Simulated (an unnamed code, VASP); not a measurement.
Two plane-wave programs on Sr2C

```xyz
3
Lattice="0.0000 3.2761 3.2761 3.2761 0.0000 3.2761 3.2761 3.2761 0.0000" Properties=species:S:1:pos:R:3 pbc="T T T"
C     0.0000    0.0000    0.0000
Sr    1.6381    1.6381    1.6381
Sr    4.9142    4.9142    4.9142
```

Change from the starting cell: strain -2.5%.

Alike in both runs: task single point; functional r2SCAN; k mesh 6 × 6 × 6; occupations fermi-dirac, width 0.02 eV; no spin polarisation.

|  | VASP | unnamed code |
| --- | --- | --- |
| version | VASP 6.6.1 | unnamed code |
| potentials or method | VASP PAW PBE potentials, release 64 (C, Sr_sv) | plane waves, PAW |
| plane-wave cutoff (eV) | 660 | 500 |
| valence electrons in the cell | 24 | 24 |

|  | VASP | unnamed code | unnamed code less VASP |
| --- | --- | --- | --- |
| pressure (GPa) | 3.6 | 3.3 | -0.26 |

VASP's potentials were made for PBE, not for r2SCAN.

How long it took:

|  | VASP | unnamed code |
| --- | --- | --- |
| wall time | not given | 5 s |
| run on | 1 core | 2 threads |
| processor | Intel Xeon (Emerald Rapids) | Arm Neoverse N1 |
| launch command | `mpirun -np 1 vasp_std > vasp.out` | `dft run input.yaml --threads 2 --pin off --max-ram 2211MiB --backend cpu --events-out ev --progress --plain --runs-dir out` |

Each time is that of a single run on a shared host, so it is rough. A run may also have computed things that aren't shown. The unnamed code was a development build.
